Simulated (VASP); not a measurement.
# As4Se in VASP: a series of runs

As4Se is run at these levels: PBE; tasks: relaxation of cell and atoms, single point.

All numbers are computed with VASP 6.6.1; they aren't measurements. Logs are shortened: lines on timing, memory, paths and dates and some standing lists are left out, and cuts for length are marked.

**1. The cell of the first run**

The structure is tetragonal, space group I4/mmm (No. 139). The conventional cell has a = 4.832 Å, b = 4.832 Å, c = 9.205 Å, α = 90.00°, β = 90.00°, γ = 90.00°. As (site symmetry 4mm) has 1 Se at 2.25 Å within 3.0 Å. Within 3.5 Å of As (site symmetry mmm) lie 2 Se at 2.42 Å and 12 As at 3.30 to 3.42 Å. Se (site symmetry 4/mmm) has 6 As at 2.25 to 2.42 Å within 3.0 Å.

The cell was generated, and may not be a known phase.

**2. Relaxation of cell and atoms, PBE**

Contents of INCAR:

```
PREC = Accurate ; ENCUT = 500
EDIFF = 1E-7 ; ISMEAR = 0
SIGMA = 0.2 ; LREAL = False
LASPH = True ; NELM = 120
ALGO = Normal ; ISIF = 3
LWAVE = False ; LCHARG = False
GGA = PE ; IBRION = 2
NSW = 36 ; EDIFFG = -0.08
GGA_COMPAT = False ; NELMIN = 4
```

Contents of KPOINTS:

```
Automatic mesh
0
Gamma
  5 5 5
```

Contents of POSCAR:

```
As4Se
1.0
   -2.4159292400      2.4159292400      4.6024158500
    2.4159292400     -2.4159292400      4.6024158500
    2.4159292400      2.4159292400     -4.6024158500
As Se
4 1
Direct
    0.7556089200      0.7556089200      0.0000000000
    0.5000000000      0.0000000000      0.5000000000
    0.0000000000      0.5000000000      0.5000000000
    0.2443910800      0.2443910800      0.0000000000
    0.0000000000      0.0000000000      0.0000000000
```

Potentials or basis: VASP PAW PBE potentials, release 64 (As, Se).

Command:

```sh
$ cat potpaw_PBE.64/As/POTCAR potpaw_PBE.64/Se/POTCAR > POTCAR
$ mpirun -np 1 vasp_std > vasp.out
```

OUTCAR:

```text
PREC = Accurate
   ENCUT = 500
   EDIFF = 1E-7
   ISMEAR = 0
   LREAL = False
   LASPH = True
   NELM = 120
   ISIF = 3
   GGA = PE
   IBRION = 2
   NSW = 36
   EDIFFG = -0.08
   NELMIN = 4

 ion  position               nearest neighbor table
   1  0.756  0.756  0.000-   5 2.25
   2  0.500  0.000  0.500-   5 2.42   5 2.42
   3  0.000  0.500  0.500-   5 2.42   5 2.42
   4  0.244  0.244  0.000-   5 2.25
   5  0.000  0.000  0.000-   1 2.25   4 2.25   3 2.42   2 2.42   3 2.42   2 2.42

  LATTYP: Found a body centered tetragonal cell.
 ALAT       =     4.8318584800
 C/A-ratio  =     1.9050292425

  Lattice vectors:

 A1 = (  -2.4159292400,   2.4159292400,   4.6024158500)
 A2 = (   2.4159292400,  -2.4159292400,   4.6024158500)
 A3 = (   2.4159292400,   2.4159292400,  -4.6024158500)

Analysis of symmetry for initial positions (statically):
=====================================================================
 Subroutine PRICEL returns:
 Original cell was already a primitive cell.

 Routine SETGRP: Setting up the symmetry group for a
 body centered tetragonal supercell.

 Subroutine GETGRP returns: Found 16 space group operations
 (whereof 16 operations were pure point group operations)
 out of a pool of 16 trial point group operations.

The static configuration has the point symmetry D_4h.

Analysis of symmetry for dynamics (positions and initial velocities):
=====================================================================
 Subroutine PRICEL returns:
 Original cell was already a primitive cell.

 Routine SETGRP: Setting up the symmetry group for a
 body centered tetragonal supercell.

 Subroutine GETGRP returns: Found 16 space group operations
 (whereof 16 operations were pure point group operations)
 out of a pool of 16 trial point group operations.

The dynamic configuration has the point symmetry D_4h.

 Subroutine INISYM returns: Found 16 space group operations
 (whereof 16 operations are pure point group operations),
 and found     1 'primitive' translations

----------------------------------------------------------------------------------------

                                     Primitive cell

  volume of cell :     107.4519

  direct lattice vectors                    reciprocal lattice vectors
    -2.415929240  2.415929240  4.602415850     0.000000000  0.206959704  0.108638597
     2.415929240 -2.415929240  4.602415850     0.206959704  0.000000000  0.108638597
     2.415929240  2.415929240 -4.602415850     0.206959704  0.206959704  0.000000000

  length of vectors
     5.731985681  5.731985681  5.731985681     0.233740591  0.233740591  0.292685220

  position of ions in fractional coordinates (direct lattice)
     0.755608920  0.755608920  0.000000000
     0.500000000  0.000000000  0.500000000
     0.000000000  0.500000000  0.500000000
     0.244391080  0.244391080  0.000000000
     0.000000000  0.000000000  0.000000000

  ion indices of the primitive-cell ions
   primitive index   ion index
                 1           1
                 2           2
                 3           3
                 4           4
                 5           5

----------------------------------------------------------------------------------------

 KPOINTS: Automatic mesh

Automatic generation of k-mesh.
 Grid dimensions read from file:
 generate k-points for:    5    5    5

 Generating k-lattice:

  Cartesian coordinates                     Fractional coordinates (reciprocal lattice)
     0.000000000  0.041391941  0.021727719     0.200000000 -0.000000000  0.000000000
     0.041391941  0.000000000  0.021727719    -0.000000000  0.200000000  0.000000000
     0.041391941  0.041391941  0.000000000     0.000000000  0.000000000  0.200000000

  Length of vectors
     0.046748118  0.046748118  0.058537044

  Shift w.r.t. Gamma in fractional coordinates (k-lattice)
     0.000000000  0.000000000  0.000000000

 Subroutine IBZKPT returns following result:
 ===========================================

 Found     18 irreducible k-points:

 Following reciprocal coordinates:
            Coordinates               Weight
  0.000000  0.000000  0.000000      1.000000
  0.200000  0.000000 -0.000000      8.000000
  0.400000 -0.000000  0.000000      8.000000
  0.200000  0.200000 -0.000000      8.000000
  0.400000  0.200000 -0.000000     16.000000
 -0.400000  0.200000 -0.000000     16.000000
[... 10 lines left out ...]
 -0.400000  0.400000  0.400000      4.000000
 -0.400000 -0.400000  0.400000      2.000000
   k-points           NKPTS =     18   k-points in BZ     NKDIM =     18   number of bands    NBANDS=     17
   number of dos      NEDOS =    301   number of ions     NIONS =      5
   total plane-waves  NPLWV =  74088
   dimension x,y,z NGX =    42 NGY =   42 NGZ =   42
   dimension x,y,z NGXF=    84 NGYF=   84 NGZF=   84
   ions per type =               4   1
   NGX,Y,Z   is equivalent  to a cutoff of  12.18, 12.18, 12.18 a.u.
   NGXF,Y,Z  is equivalent  to a cutoff of  24.36, 24.36, 24.36 a.u.
 SYSTEM =  unknown system
   PREC   = accura    normal or accurate (medium, high low for compatibility)
   ISTART =      0    job   : 0-new  1-cont  2-samecut
   ICHARG =      2    charge: 1-file 2-atom 10-const
   ISPIN  =      1    spin polarized calculation?
   LNONCOLLINEAR =      F non collinear calculations
   LSORBIT =      F    spin-orbit coupling
   LASPH  =      T    aspherical Exc in radial PAW
   ENCUT  =  500.0 eV  36.75 Ry    6.06 a.u.  10.45 10.45 10.45*2*pi/ulx,y,z
   NELM   =    120;   NELMIN=  4; NELMDL= -5     # of ELM steps
   EDIFF  = 0.1E-06   stopping-criterion for ELM
   LREAL  =      F    real-space projection
   EDIFFG = -.8E-01   stopping-criterion for IOM
   NSW    =     36    number of steps for IOM
   IBRION =      2    ionic relax: 0-MD 1-quasi-New 2-CG
   NFREE  =      1    steps in history (QN), initial steepest desc. (CG)
   ISIF   =      3    stress and relaxation
   ISYM   =      2    0-nonsym 1-usesym 2-fastsym
   POTIM  = 0.5000    time-step for ionic-motion
   TEBEG  =    0.0;   TEEND  =   0.0 temperature during run
   PSTRESS=    0.0 pullay stress
   NELECT =      26.0000    total number of electrons
   NUPDOWN=      -1.0000    fix difference up-down
   EMIN   =  10.00;   EMAX   =-10.00  energy-range for DOS
   EFERMI =   0.00;   METHOD = LEGACY
   ISMEAR =     0;   SIGMA  =   0.20  broadening in eV -4-tet -1-fermi 0-gaus
   EFERMI_NEDOS =   21; number of points for ismear=-14 and -15
   IALGO  =     38    algorithm
   IMIX   =      4    mixing-type and parameters
     AMIX     =   0.40;   BMIX     =  1.00
     AMIX_MAG =   1.60;   BMIX_MAG =  1.00
  volume/ion in A,a.u.               =      21.49       145.02
  Fermi-wavevector in a.u.,A,eV,Ry     =   1.020143  1.927791 14.159480  1.040692
  Thomas-Fermi vector in A             =   2.153696
   LORBIT       =      0    0 simple, 1 ext, 2 COOP (PROOUT), +10 PAW based schemes
   GGA     = PE    functional components
   LHFCALC =     F    Hartree Fock is set to
   AEXX    =    0.0000 exact exchange contribution
   IVDW    =     0    specifies the selected vdW correction
   LEPSILON=     F    determine dielectric tensor
   LRPA    =     F    only Hartree local field effects (RPA)
 conjugate gradient relaxation of ions
 non-spin polarized calculation
 Gauss-broadening in eV      SIGMA  =   0.20
  energy-cutoff  :      500.00
  volume of cell :      107.45
 maximum number of plane-waves:      2773
 NGX is ok and might be reduce to    42

--------------------------------------- Ionic step        1  -------------------------------------------

 number of electron      25.9999999 magnetization

 Free energy of the ion-electron system (eV)
  ---------------------------------------------------
  ext. energy  EPLUGINS =         0.00000000
  ---------------------------------------------------
  free energy    TOTEN  =       -16.29638151 eV

  energy without entropy =      -16.23999719  energy(sigma->0) =      -16.26818935

------------------------ aborting loop because EDIFF is reached ----------------------------------------

  FORCE on cell =-STRESS in cart. coord.  units (eV):
  Direction    XX          YY          ZZ          XY          YZ          ZX
  --------------------------------------------------------------------------------------
  -------------------------------------------------------------------------------------
  Total        6.0101993      6.0101993     12.7393270      0.0000000     -0.0000000      0.0000000
  in kB       89.6159239     89.6159239    189.9515313      0.0000000     -0.0000000      0.0000000
  external PRESSURE =     123.0611264 kB  Pullay stress =       0.0000000 kB
[... 98 lines left out ...]
  FREE ENERGIE OF THE ION-ELECTRON SYSTEM (eV)
  ---------------------------------------------------
  free  energy   TOTEN  =       -17.6937024565 eV

  energy  without entropy=      -17.5977949040  energy(sigma->0) =      -17.64574868

 E-fermi :   5.0911     XC(G=0): -10.0168

 val. band max:        5.0623725512   @ k =   0.4000   0.2000  -0.0000
 cond. band min:       5.0987809699   @ k =   0.2000   0.0000  -0.0000
 fundamental gap:      0.0364084188
 Fermi energy:         5.0911343405

 k-point     1 :       0.0000    0.0000    0.0000
  band No.  band energies     occupation
      1     -10.6250      2.00000
      2      -6.6794      2.00000
      3      -5.0837      2.00000
      4      -4.0940      2.00000
      5      -2.8881      2.00000
      6      -1.4520      2.00000
[... 9 lines left out ...]
     16       8.1969      0.00000
     17       9.4398      0.00000
[... 323 lines left out ...]
      1     -10.1768      2.00000
      2      -7.3122      2.00000
      3      -5.3124      2.00000
      4      -5.2114      2.00000
      5      -2.2067      2.00000
      6      -1.9521      2.00000
[... 9 lines left out ...]
     16       8.2444      0.00000
     17       8.2444      0.00000

[... ionic steps 4 to 26 ...]

--------------------------------------- Ionic step       27  -------------------------------------------

 number of electron      26.0000001 magnetization

------------------------ aborting loop because EDIFF is reached ----------------------------------------

  FORCE on cell =-STRESS in cart. coord.  units (eV):
  Direction    XX          YY          ZZ          XY          YZ          ZX
  --------------------------------------------------------------------------------------
  -------------------------------------------------------------------------------------
  Total        0.7055108      0.7055108      1.7951285      0.0000000     -0.0000000      0.0000000
  in kB        8.8701919      8.8701919     22.5696520      0.0000000     -0.0000000      0.0000000
  external PRESSURE =      13.4366786 kB  Pullay stress =       0.0000000 kB
[... 63 lines left out ...]
  energy  without entropy=      -20.5941560749  energy(sigma->0) =      -20.61442804

--------------------------------------- Ionic step       29  -------------------------------------------

 number of electron      26.0000001 magnetization

 Free energy of the ion-electron system (eV)
  ---------------------------------------------------
  ext. energy  EPLUGINS =         0.00000000
  ---------------------------------------------------
  free energy    TOTEN  =       -20.63763334 eV

  energy without entropy =      -20.59609345  energy(sigma->0) =      -20.61686340

 E-fermi :   3.2095     XC(G=0):  -9.0240

 val. band max:        3.1810794339   @ k =  -0.2000  -0.4000   0.2000
 cond. band min:       3.2542012920   @ k =  -0.2000   0.4000   0.2000
 fundamental gap:      0.0731218581
 Fermi energy:         3.2094555453

 k-point     1 :       0.0000    0.0000    0.0000
  band No.  band energies     occupation
      1     -11.6265      2.00000
      2      -8.6418      2.00000
      3      -6.8889      2.00000
      4      -5.5608      2.00000
      5      -4.2273      2.00000
      6      -3.0399      2.00000
[... 9 lines left out ...]
     16       6.9617      0.00000
     17       7.7856      0.00000
[... 370 lines left out ...]
  FREE ENERGIE OF THE ION-ELECTRON SYSTEM (eV)
  ---------------------------------------------------
  free  energy   TOTEN  =       -20.6376333446 eV

  energy  without entropy=      -20.5960934525  energy(sigma->0) =      -20.61686340

 reached required accuracy - stopping structural energy minimisation
```

Run time: 18 min. Hardware: 1 thread of Intel Xeon (Emerald Rapids), shared host; peak memory 0.29 GiB.

What came out:

| Quantity | Value |
| --- | --- |
| Free energy | -20.6376 eV |
| Relaxed volume | 25.94 Å³/atom |
| Relaxed cell | a = 6.058 Å, b = 6.058 Å, c = 6.058 Å, α = 129.32°, β = 129.32°, γ = 74.50° |
| Space group after relaxing (to 0.1 Å) | I4/mmm (No. 139) |
| Pressure after relaxing | 0.0 GPa |
| Largest force after relaxing | 0.029 eV/Å |
| Band gap on the k mesh | zero (bands 13 and 14 overlap by 0.87 eV) |

Forces in eV/Å, atoms in the order of the input:
```
As   0.000  0.000 -0.029
As   0.000  0.000  0.000
As   0.000  0.000  0.000
As   0.000  0.000  0.029
Se   0.000  0.000  0.000
```

Final structure:
```xyz
5
Lattice="-2.5929 2.5929 4.8221 2.5929 -2.5929 4.8221 2.5929 2.5929 -4.8221" Properties=species:S:1:pos:R:3 pbc="T T T"
As    0.0000    0.0000    6.0477
As    0.0000    2.5929    0.0000
As    2.5929    0.0000    0.0000
As    0.0000    0.0000    3.5965
Se    0.0000    0.0000    0.0000
```

Caveat: the volume moved by over 15 % at a fixed basis, so the end points are rough.

**3. Single point, PBE**

This run uses another cell than the first one, of 21.57 Å³/atom.

Contents of INCAR:

```
PREC = Accurate
ENCUT = 500
EDIFF = 1E-6
ISMEAR = 0
SIGMA = 0.2
LREAL = False
LASPH = True
NELM = 120
ALGO = Normal
ISIF = 2
LWAVE = False
LCHARG = False
GGA = PE
NBANDS = 21
GGA_COMPAT = False
```

Contents of KPOINTS:

```
regular mesh
0
Gamma
  4 4 4
```

Contents of POSCAR:

```
As4Se
1.0
   -3.9230251607      3.9230251607      1.7522703498
    3.9230251607     -3.9230251607      1.7522703498
    3.9230251607      3.9230251607     -1.7522703498
As Se
4 1
Direct
    0.1901881017      0.5003126232      0.6905007249
    0.4996873768      0.1901881017      0.6898754785
    0.8098118983      0.4996873768      0.3094992751
    0.5003126232      0.8098118983      0.3101245215
    0.0000000000      0.0000000000      0.0000000000
```

Potentials or basis: VASP PAW PBE potentials, release 64 (As, Se).

Command:

```sh
$ cat potpaw_PBE.64/As/POTCAR potpaw_PBE.64/Se/POTCAR > POTCAR
$ mpirun -np 1 vasp_std > vasp.out
```

Wall time 31 s (1 thread of Intel Xeon 8481C, shared host); peak memory 0.26 GiB.

The run converged. Its results:

- Free energy: -20.8846 eV
- Pressure: 0.0 GPa
- Largest force: 0.036 eV/Å
- Band gap on the k mesh: zero (bands 13 and 14 overlap by 1.63 eV)

Forces in eV/Å, atoms in the order of the input:
```
As  -0.002  0.036  0.000
As   0.036  0.002  0.000
As   0.002 -0.036  0.000
As  -0.036 -0.002  0.000
Se   0.000  0.000  0.000
```

Levels at points of the mesh, in eV from the Fermi level:
```csv
k point,band 9,band 10,band 11,band 12,band 13,band 14,band 15,band 16,band 17,band 18
"(0.00, 0.00, 0.00)",-4.04,-2.30,-1.13,0.40,0.40,0.47,0.47,0.47,4.34,4.42
"(0.50, 0.00, 0.00)",-4.02,-3.36,-1.60,-1.42,-1.32,-1.11,0.54,0.64,2.65,3.04
"(0.50, 0.50, 0.00)",-2.43,-2.13,-1.56,-0.28,0.52,0.53,1.00,1.76,2.31,3.35
"(0.50, 0.50, 0.50)",-2.97,-2.52,-0.36,-0.36,-0.04,0.30,0.74,0.74,1.52,2.90
```

Caveat: the k points lie up to 0.49 Å⁻¹ apart, too coarse for converged energies and pressures of a metal.

[end of part 1 of 2]

The gap in the log of VASP goes by the Fermi energy; the results here count the filled bands.